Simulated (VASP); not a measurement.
# B6As (R-3m) in VASP: notebook

Aim: see how the results for B6As move with the level of theory and the settings. Levels: PBEsol, r2SCAN. Tasks: electric field gradients.

Everything below comes from runs of VASP 6.6.1. Logs are shortened: lines on timing, memory, paths and dates and some standing lists are left out, and cuts for length are marked.

**1. The cell of the first run**

The structure is trigonal, space group R-3m (No. 166). The conventional cell has a = 6.137 Å, b = 6.137 Å, c = 11.895 Å, α = 90.00°, β = 90.00°, γ = 120.00°. Within 2.4 Å of B (site symmetry m) lie 6 B at 1.77 to 1.90 Å. Within 2.3 Å of B (site symmetry m) lie 5 B at 1.73 to 1.81 Å and 1 As at 2.00 Å. Within 2.6 Å of As (site symmetry 3m) lie 3 B at 2.00 Å and 1 As at 2.39 Å.

**2. Electric field gradients, PBEsol**

Input file INCAR:

```
SYSTEM = B6As
ALGO     = Normal         ! electronic algorithm
EDIFF    = 1E-8           ! SCF threshold, eV
ENCUT    = 520            ! plane-wave cutoff, eV
GGA      = PS             ! functional
ISIF     = 2              ! what is computed and relaxed
ISMEAR   = -1             ! smearing method
LASPH    = .TRUE.         ! aspherical terms in the spheres
LCHARG   = .FALSE.        ! write CHGCAR
LEFG     = .TRUE.       
LREAL    = .FALSE.        ! projectors in reciprocal space
LWAVE    = .FALSE.        ! write WAVECAR
NBANDS   = 36             ! bands
NELM     = 80             ! most SCF steps
PREC     = Accurate       ! precision mode
SIGMA    = 0.05           ! smearing width, eV
```

Input file KPOINTS:

```
k-points
0
G
  6 6 6
  0 0 0
```

Input file POSCAR:

```
B6As
1.0
    3.0684222178      1.7715543934      3.9649353976
   -3.0684222178      1.7715543934      3.9649353976
    0.0000000000     -3.5431087869      3.9649353976
B As
12 2
Direct
    0.0152897200      0.0152897200      0.3248784800
    0.0152897200      0.3248784800      0.0152897200
    0.8218557000      0.2724864900      0.8218557000
    0.8218557000      0.8218557000      0.2724864900
    0.2724864900      0.8218557000      0.8218557000
    0.7275135100      0.1781443000      0.1781443000
    0.1781443000      0.7275135100      0.1781443000
    0.1781443000      0.1781443000      0.7275135100
    0.9847102800      0.6751215200      0.9847102800
    0.9847102800      0.9847102800      0.6751215200
    0.6751215200      0.9847102800      0.9847102800
    0.3248784800      0.0152897200      0.0152897200
    0.6005523500      0.6005523500      0.6005523500
    0.3994476500      0.3994476500      0.3994476500
```

Potentials or basis: VASP PAW PBE potentials, release 64 (B, As).

Run with:

```sh
$ cat potpaw_PBE.64/B/POTCAR potpaw_PBE.64/As/POTCAR > POTCAR
$ mpirun -np 1 vasp_std > vasp.out
```

OUTCAR:

```text
SYSTEM = B6As
   EDIFF = 1E-8
   ENCUT = 520
   GGA = PS
   ISIF = 2
   ISMEAR = -1
   LASPH = .TRUE.
   LREAL = .FALSE.
   NELM = 80
   PREC = Accurate

 ion  position               nearest neighbor table
   1  0.015  0.015  0.325-  10 1.77   7 1.78   6 1.78   4 1.81   2 1.90  12 1.90
   2  0.015  0.325  0.015-   9 1.77   6 1.78   8 1.78   3 1.81   1 1.90  12 1.90
   3  0.822  0.272  0.822-   8 1.73   6 1.73  11 1.78  10 1.78   2 1.81  13 2.00
   4  0.822  0.822  0.272-   6 1.73   7 1.73   9 1.78  11 1.78   1 1.81  13 2.00
   5  0.272  0.822  0.822-   8 1.73   7 1.73   9 1.78  10 1.78  12 1.81  13 2.00
   6  0.728  0.178  0.178-   4 1.73   3 1.73   2 1.78   1 1.78  11 1.81  14 2.00
   7  0.178  0.728  0.178-   4 1.73   5 1.73  12 1.78   1 1.78   9 1.81  14 2.00
   8  0.178  0.178  0.728-   3 1.73   5 1.73   2 1.78  12 1.78  10 1.81  14 2.00
   9  0.985  0.675  0.985-   2 1.77   5 1.78   4 1.78   7 1.81  10 1.90  11 1.90
  10  0.985  0.985  0.675-   1 1.77   3 1.78   5 1.78   8 1.81   9 1.90  11 1.90
  11  0.675  0.985  0.985-  12 1.77   3 1.78   4 1.78   6 1.81  10 1.90   9 1.90
  12  0.325  0.015  0.015-  11 1.77   7 1.78   8 1.78   5 1.81   1 1.90   2 1.90
  13  0.601  0.601  0.601-   4 2.00   3 2.00   5 2.00  14 2.39
  14  0.399  0.399  0.399-   8 2.00   7 2.00   6 2.00  13 2.39

  LATTYP: Found a trigonal (rhomboedric) cell.
 ALAT       =     5.3173614305
 COS(alpha) =     0.3340097504

  Lattice vectors:

 A1 = (   3.0684222178,   1.7715543934,   3.9649353976)
 A2 = (  -3.0684222178,   1.7715543934,   3.9649353976)
 A3 = (   0.0000000000,  -3.5431087869,   3.9649353976)

Analysis of symmetry for initial positions (statically):
=====================================================================
 Subroutine PRICEL returns:
 Original cell was already a primitive cell.

 Routine SETGRP: Setting up the symmetry group for a
 trigonal (rhombohedral) supercell.

 Subroutine GETGRP returns: Found 12 space group operations
 (whereof 12 operations were pure point group operations)
 out of a pool of 12 trial point group operations.

The static configuration has the point symmetry D_3d.

Analysis of symmetry for dynamics (positions and initial velocities):
=====================================================================
 Subroutine PRICEL returns:
 Original cell was already a primitive cell.

 Routine SETGRP: Setting up the symmetry group for a
 trigonal (rhombohedral) supercell.

 Subroutine GETGRP returns: Found 12 space group operations
 (whereof 12 operations were pure point group operations)
 out of a pool of 12 trial point group operations.

The dynamic configuration has the point symmetry D_3d.

 Subroutine INISYM returns: Found 12 space group operations
 (whereof 12 operations are pure point group operations),
 and found     1 'primitive' translations

----------------------------------------------------------------------------------------

                                     Primitive cell

  volume of cell :     129.3174

  direct lattice vectors                    reciprocal lattice vectors
     3.068422218  1.771554393  3.964935398     0.162950195  0.094079339  0.084070306
    -3.068422218  1.771554393  3.964935398    -0.162950195  0.094079339  0.084070306
     0.000000000 -3.543108787  3.964935398     0.000000000 -0.188158678  0.084070306

  length of vectors
     5.317361431  5.317361431  5.317361431     0.206086158  0.206086158  0.206086158

  position of ions in fractional coordinates (direct lattice)
     0.015289720  0.015289720  0.324878480
     0.015289720  0.324878480  0.015289720
     0.821855700  0.272486490  0.821855700
     0.821855700  0.821855700  0.272486490
     0.272486490  0.821855700  0.821855700
     0.727513510  0.178144300  0.178144300
     0.178144300  0.727513510  0.178144300
     0.178144300  0.178144300  0.727513510
     0.984710280  0.675121520  0.984710280
     0.984710280  0.984710280  0.675121520
     0.675121520  0.984710280  0.984710280
     0.324878480  0.015289720  0.015289720
     0.600552350  0.600552350  0.600552350
     0.399447650  0.399447650  0.399447650

  ion indices of the primitive-cell ions
   primitive index   ion index
                 1           1
                 2           2
                 3           3
                 4           4
                 5           5
                 6           6
                 7           7
                 8           8
[... 92 lines left out ...]
   EFERMI =   0.00;   METHOD = LEGACY
   ISMEAR =    -1;   SIGMA  =   0.05  broadening in eV -4-tet -1-fermi 0-gaus
   EFERMI_NEDOS =   21; number of points for ismear=-14 and -15
   IALGO  =     38    algorithm
   IMIX   =      4    mixing-type and parameters
     AMIX     =   0.40;   BMIX     =  1.00
     AMIX_MAG =   1.60;   BMIX_MAG =  1.00
  volume/ion in A,a.u.               =       9.24        62.33
  Fermi-wavevector in a.u.,A,eV,Ry     =   1.159957  2.192000 18.306633  1.345500
  Thomas-Fermi vector in A             =   2.296544
   LORBIT       =      0    0 simple, 1 ext, 2 COOP (PROOUT), +10 PAW based schemes
   GGA     = PS    functional components
   LHFCALC =     F    Hartree Fock is set to
   AEXX    =    0.0000 exact exchange contribution
   IVDW    =     0    specifies the selected vdW correction
   LEPSILON=     F    determine dielectric tensor
   LRPA    =     F    only Hartree local field effects (RPA)
 non-spin polarized calculation
  energy-cutoff  :      520.00
  volume of cell :      129.32
 maximum number of plane-waves:      3530
   NGX = 19   NGY = 19   NGZ = 19

 number of electron      46.0000000 magnetization

 Free energy of the ion-electron system (eV)
  ---------------------------------------------------
  ext. energy  EPLUGINS =         0.00000000
  ---------------------------------------------------
  free energy    TOTEN  =       -97.02978503 eV

  energy without entropy =      -97.02978503  energy(sigma->0) =      -97.02978503

 E-fermi :   5.4981     XC(G=0): -11.1358

 val. band max:        4.4011430043   @ k =   0.1667  -0.0000  -0.0000
 cond. band min:       7.0402292712   @ k =   0.5000   0.0000  -0.0000
 fundamental gap:      2.6390862669
 Fermi energy:         5.4980693922

 k-point     1 :       0.0000    0.0000    0.0000
  band No.  band energies     occupation
      1     -10.2653      2.00000
      2      -7.3151      2.00000
      3      -5.5740      2.00000
      4      -5.5740      2.00000
      5      -5.5111      2.00000
      6      -4.4134      2.00000
[... 901 lines left out ...]
     34      12.6882      0.00000
     35      13.0194      0.00000

 [... further k-points ...]

 [bands above 35 left out]

------------------------ aborting loop because EDIFF is reached ----------------------------------------

  FORCE on cell =-STRESS in cart. coord.  units (eV):
  Direction    XX          YY          ZZ          XY          YZ          ZX
  --------------------------------------------------------------------------------------
  -------------------------------------------------------------------------------------
  Total       -0.7072397     -0.7072397     -1.0442705      0.0000000      0.0000000      0.0000000
  in kB       -8.7623430     -8.7623430    -12.9379838      0.0000000      0.0000000      0.0000000
  external PRESSURE =     -10.1542233 kB  Pullay stress =       0.0000000 kB

 VOLUME and BASIS-vectors are now :
 -----------------------------------------------------------------------------
  energy-cutoff  :      520.00
  volume of cell :      129.32
      direct lattice vectors                 reciprocal lattice vectors
     3.068422218  1.771554393  3.964935398     0.162950195  0.094079339  0.084070306
    -3.068422218  1.771554393  3.964935398    -0.162950195  0.094079339  0.084070306
     0.000000000 -3.543108787  3.964935398     0.000000000 -0.188158678  0.084070306

 POSITION                                       TOTAL-FORCE (eV/Angst)
 -----------------------------------------------------------------------------------
      0.00000     -1.09691      1.40937         0.000000      0.029532     -0.000247
     -0.94995      0.54845      1.40937         0.025575     -0.014766     -0.000247
      1.68570     -0.97324      7.59760         0.021093     -0.012178      0.009020
      0.00000      1.94647      7.59760         0.000000      0.024356      0.009020
     -1.68570     -0.97324      7.59760        -0.021093     -0.012178      0.009020
      1.68570      0.97324      4.29721         0.021093      0.012178     -0.009020
     -1.68570      0.97324      4.29721        -0.021093      0.012178     -0.009020
      0.00000     -1.94647      4.29721         0.000000     -0.024356     -0.009020
      0.94995     -0.54845     10.48544        -0.025575      0.014766      0.000247
      0.00000      1.09691     10.48544         0.000000     -0.029532      0.000247
     -0.94995     -0.54845     10.48544         0.025575      0.014766      0.000247
      0.94995      0.54845      1.40937        -0.025575     -0.014766     -0.000247
      0.00000     -0.00000      7.14345         0.000000     -0.000000      0.059114
      0.00000     -0.00000      4.75135         0.000000      0.000000     -0.059114
 -----------------------------------------------------------------------------------
    total drift:                                0.000000     -0.000000     -0.000000

  FREE ENERGIE OF THE ION-ELECTRON SYSTEM (eV)
  ---------------------------------------------------
  free  energy   TOTEN  =       -97.0297850342 eV

  energy  without entropy=      -97.0297850342  energy(sigma->0) =      -97.02978503

 Electric field gradients (V/A^2)
---------------------------------------------------------------------
 ion       V_xx      V_yy      V_zz      V_xy      V_xz      V_yz
---------------------------------------------------------------------
   1       5.427    -2.393    -3.033    -0.000    -0.000    11.729
   2      -0.438     3.472    -3.033     3.386    10.158    -5.865
   3       0.991    -1.256     0.265    -1.946     0.791    -0.457
   4      -2.379     2.114     0.265     0.000    -0.000     0.914
   5       0.991    -1.256     0.265     1.946    -0.791    -0.457
   6       0.991    -1.256     0.265     1.946    -0.791    -0.457
   7       0.991    -1.256     0.265    -1.946     0.791    -0.457
   8      -2.379     2.114     0.265     0.000     0.000     0.914
   9      -0.438     3.472    -3.033     3.386    10.158    -5.865
  10       5.427    -2.393    -3.033     0.000     0.000    11.729
  11      -0.438     3.472    -3.033    -3.386   -10.158    -5.865
  12      -0.438     3.472    -3.033    -3.386   -10.158    -5.865
  13     -91.274   -91.274   182.548    -0.000    -0.000     0.000
  14     -91.274   -91.274   182.548     0.000     0.000     0.000
---------------------------------------------------------------------

 Electric field gradients after diagonalization (V/A^2)
 (convention: |V_zz| > |V_xx| > |V_yy|)
----------------------------------------------------------------------
 ion       V_xx      V_yy      V_zz     asymmetry (V_yy - V_xx)/ V_zz
----------------------------------------------------------------------
   1       9.020     5.427   -14.447       0.249
   2       9.020     5.427   -14.447       0.249
   3      -2.379    -0.110     2.489       0.912
   4      -2.379    -0.110     2.489       0.912
   5      -2.379    -0.110     2.489       0.912
   6      -2.379    -0.110     2.489       0.912
   7      -2.379    -0.110     2.489       0.912
   8      -2.379    -0.110     2.489       0.912
   9       9.020     5.427   -14.447       0.249
  10       9.020     5.427   -14.447       0.249
  11       9.020     5.427   -14.447       0.249
  12       9.020     5.427   -14.447       0.249
  13     -91.274   -91.274   182.548       0.000
  14     -91.274   -91.274   182.548       0.000
----------------------------------------------------------------------

           NMR quadrupolar parameters

 Cq : quadrupolar parameter    Cq=e*Q*V_zz/h
 eta: asymmetry parameters     (V_yy - V_xx)/ V_zz
 Q  : nuclear electric quadrupole moment in mb (millibarn)
----------------------------------------------------------------------
 ion       Cq(MHz)       eta       Q (mb)
----------------------------------------------------------------------
   1      -0.035       0.249       1.000
   2      -0.035       0.249       1.000
   3       0.006       0.912       1.000
   4       0.006       0.912       1.000
   5       0.006       0.912       1.000
   6       0.006       0.912       1.000
   7       0.006       0.912       1.000
   8       0.006       0.912       1.000
   9      -0.035       0.249       1.000
  10      -0.035       0.249       1.000
  11      -0.035       0.249       1.000
  12      -0.035       0.249       1.000
  13       0.441       0.000       1.000
  14       0.441       0.000       1.000
----------------------------------------------------------------------
```

It took 2.8 min on 1 thread of Intel Xeon Platinum 8259CL at 2.50GHz (Skylake/Cascade Lake), shared host; peak memory 0.3 GiB.

Results:

```yaml
Free_energy: -97.0298 eV
Pressure: -1.0 GPa
Largest_force: 0.059 eV/Å
Band_gap_on_the_k_mesh: 2.64 eV (least direct gap 2.67 eV)
Largest_electric_field_gradient_by_atom: B -14.4, +2.5 (each value once); As +182.5 V/Å²
```

Forces in eV/Å, atoms in the order of the input:
```
B    0.000  0.030  0.000
B    0.026 -0.015  0.000
B    0.021 -0.012  0.009
B    0.000  0.024  0.009
B   -0.021 -0.012  0.009
B    0.021  0.012 -0.009
B   -0.021  0.012 -0.009
B    0.000 -0.024 -0.009
B   -0.026  0.015  0.000
B    0.000 -0.030  0.000
B    0.026  0.015  0.000
B   -0.026 -0.015  0.000
As   0.000  0.000  0.059
As   0.000  0.000 -0.059
```

Levels at points of the mesh, in eV from the valence-band top:
```csv
k point,band 19,band 20,band 21,band 22,band 23,band 24,band 25,band 26,band 27,band 28
"(0.00, 0.00, 0.00)",-1.29,-0.18,-0.18,-0.01,-0.01,4.45,4.73,4.73,5.01,5.91
"(0.50, 0.00, 0.00)",-1.46,-1.35,-1.27,-1.03,-0.04,2.64,4.17,4.59,5.10,5.48
"(0.50, 0.50, 0.00)",-1.93,-1.51,-0.92,-0.69,-0.22,3.39,4.43,4.74,5.07,5.22
"(0.50, 0.50, 0.50)",-0.79,-0.79,-0.76,-0.76,-0.02,2.65,3.75,3.76,4.60,4.60
```

Electric field gradients, principal values (V/Å²):
```
 atom    least   middle  greatest (by size)
  1 B    5.427    9.020             -14.447
  2 B    5.427    9.020             -14.447
  3 B   -0.110   -2.379               2.489
  4 B   -0.110   -2.379               2.489
  5 B   -0.110   -2.379               2.489
  6 B   -0.110   -2.379               2.489
  7 B   -0.110   -2.379               2.489
  8 B   -0.110   -2.379               2.489
  9 B    5.427    9.020             -14.447
 10 B    5.427    9.020             -14.447
 11 B    5.427    9.020             -14.447
 12 B    5.427    9.020             -14.447
13 As  -91.274  -91.274             182.548
14 As  -91.274  -91.274             182.548
```

Caveat: without QUAD_EFG the Cq values of the log hold for a quadrupole moment of 1 mb, not for the nuclei; the PAW data sets were made with another functional, which shifts forces and pressure a little.

[end of part 1 of 2]
